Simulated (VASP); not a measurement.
## Si: relaxation of cell and atoms with r2SCAN

The system is Si.

```xyz
4
Lattice="2.3060 -3.9492 0.0000 2.3060 3.9492 0.0000 0.0000 0.0000 3.7201" Properties=species:S:1:pos:R:3 pbc="T T T"
Si    2.3060    2.7554    0.5075
Si    2.3060   -1.1938    1.3526
Si    2.3060   -2.7554    3.2126
Si    2.3060    1.1938    2.3676
```

```
Program                : VASP 6.6.1
Task                   : relaxation of cell and atoms
Functional             : r2SCAN
Potentials or basis    : VASP PAW PBE potentials, release 64 (Si)
Cutoff                 : 600 eV
k mesh                 : 4 × 4 × 6
Occupations            : gaussian, width 0.1 eV
Spin                   : no spin polarisation
Dipole correction      : no
Further INCAR settings : ALGO = Normal; EDIFF = 1e-06; IBRION = 2; EDIFFG = -0.04; NSW = 90; ISIF = 3
```

```yaml
Relaxed_volume: 16.79 Å³/atom
Relaxed_cell: a = 4.552 Å, b = 4.552 Å, c = 3.711 Å, α = 90.00°, β = 90.00°, γ = 119.16°
Space_group_after_relaxing_to_0.1_Å: Cmce (No. 64)
Energy_gained_by_relaxing: 1.2 meV/atom
Ionic_steps: 4
Pressure_after_relaxing: -0.1 GPa
Largest_force_after_relaxing: 0.027 eV/Å
Band_gap_on_the_k_mesh: zero (bands 8 and 9 overlap by 2.31 eV)
```

Forces in eV/Å, atoms in the order of the input:
```
Si   0.000 -0.024 -0.011
Si   0.000 -0.024  0.011
Si   0.000  0.024  0.011
Si   0.000  0.024 -0.011
```

Stress tensor (GPa, compression positive):
```
-0.14  0.00  0.00
 0.00  0.07  0.00
 0.00  0.00 -0.30
```

The path:
```tsv
step	energy change (eV)	largest force (eV/Å)	pressure (GPa)	volume (Å³)
1	0.0000	0.1249	-0.51	67.76
2	-0.0036	0.0796	0.02	67.23
3	-0.0041	0.0519	0.33	66.94
4	-0.0047	0.0267	-0.12	67.15
```

Final structure:
```cif
data_structure
_symmetry_space_group_name_H-M 'P 1'
_symmetry_Int_Tables_number 1
_cell_length_a 4.5517
_cell_length_b 4.5517
_cell_length_c 3.7114
_cell_angle_alpha 90.000
_cell_angle_beta 90.000
_cell_angle_gamma 119.162
_cell_volume 67.15
loop_
_atom_site_label
_atom_site_type_symbol
_atom_site_fract_x
_atom_site_fract_y
_atom_site_fract_z
_atom_site_occupancy
Si1 Si 0.14963 0.85037 0.13439 1
Si2 Si 0.64963 0.35037 0.36561 1
Si3 Si 0.85037 0.14963 0.86561 1
Si4 Si 0.35037 0.64963 0.63439 1
```

Levels at points of the mesh, in eV from the Fermi level:
```
           k point  band 4  band 5  band 6  band 7  band 8  band 9  band 10  band 11  band 12
(0.00, 0.00, 0.00)   -5.38   -4.85   -4.22   -2.93   -2.11   -1.17     5.01     5.06     5.41
(0.50, 0.00, 0.00)   -6.54   -2.28   -2.28    0.41    0.41    1.58     1.58     2.78     2.78
(0.50, 0.50, 0.00)   -6.56   -2.19   -2.02   -0.81    0.04    0.48     3.23     3.78     4.29
(0.00, 0.00, 0.50)   -3.41   -3.34   -3.34   -2.71   -2.71   -0.95    -0.95     1.41     1.41
(0.50, 0.00, 0.50)   -8.80   -4.07   -4.07   -2.41   -2.41    3.64     3.64     4.34     4.34
(0.50, 0.50, 0.50)   -7.19   -4.20   -4.20   -4.16   -4.16    3.74     3.74     5.91     5.91
```

Run time: 11 min on 1 thread of AMD EPYC 7R13, with other jobs on the host, peak memory 0.19 GiB.

Caveat: the k points lie up to 0.40 Å⁻¹ apart in the final cell, too coarse for converged energies and pressures of a metal; the PAW data sets were made with another functional, which shifts forces and pressure a little.
